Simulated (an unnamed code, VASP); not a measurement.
# One calculation of GaSb, two programs

```
CELL_PARAMETERS angstrom
4.34917 0.00000 0.00000
-2.17458 3.76649 0.00000
0.00000 0.00000 18.91029
ATOMIC_POSITIONS crystal
Ga 0.33333 0.66667 0.27525
Ga 0.88889 0.22222 0.54258
Sb 0.66667 0.33333 0.23797
Sb 0.22222 0.88889 0.50529
```

Alike in both runs: task single point; functional PBE; dispersion D3(BJ); k mesh 6 × 6 × 1; occupations gaussian, width 0.05 eV; no spin polarisation.

|  | VASP | unnamed code |
| --- | --- | --- |
| version | VASP 6.6.1 | unnamed code |
| potentials or method | VASP PAW PBE potentials, release 64 (Ga_d, Sb) | scalar-relativistic, plane waves, PAW |
| plane-wave cutoff (eV) | 400 | 420 |
| valence electrons in the cell | 36 | 56 |

VASP gave:

- gap on the k mesh at the Fermi level (eV): 0.38
- least direct gap on the mesh (eV): 0.38
- rms of the force components (eV/Å): 0.053

Question: What did the unnamed code give for the same quantities?

Answer: gap on the k mesh at the Fermi level (eV): 0.40; least direct gap on the mesh (eV): 0.40; rms of the force components (eV/Å): 0.048.

VASP's potentials hold 36 valence electrons a cell and the unnamed code's 56, so a difference there can come from the potentials and not from the codes.

Spin-orbit coupling is off throughout.

Time and hardware:

- unnamed code: 23 s of wall time on 1 thread of an Arm Neoverse V2, started by `dft run input.yaml --threads 1 --pin off --max-ram 3072MiB --backend cpu --events-out ev --progress --plain --runs-dir out`.

Each run was timed once on a host shared with other jobs, which can slow it. A time includes anything else that the run computed. The unnamed code was a development build. These times show the scale of the cost.
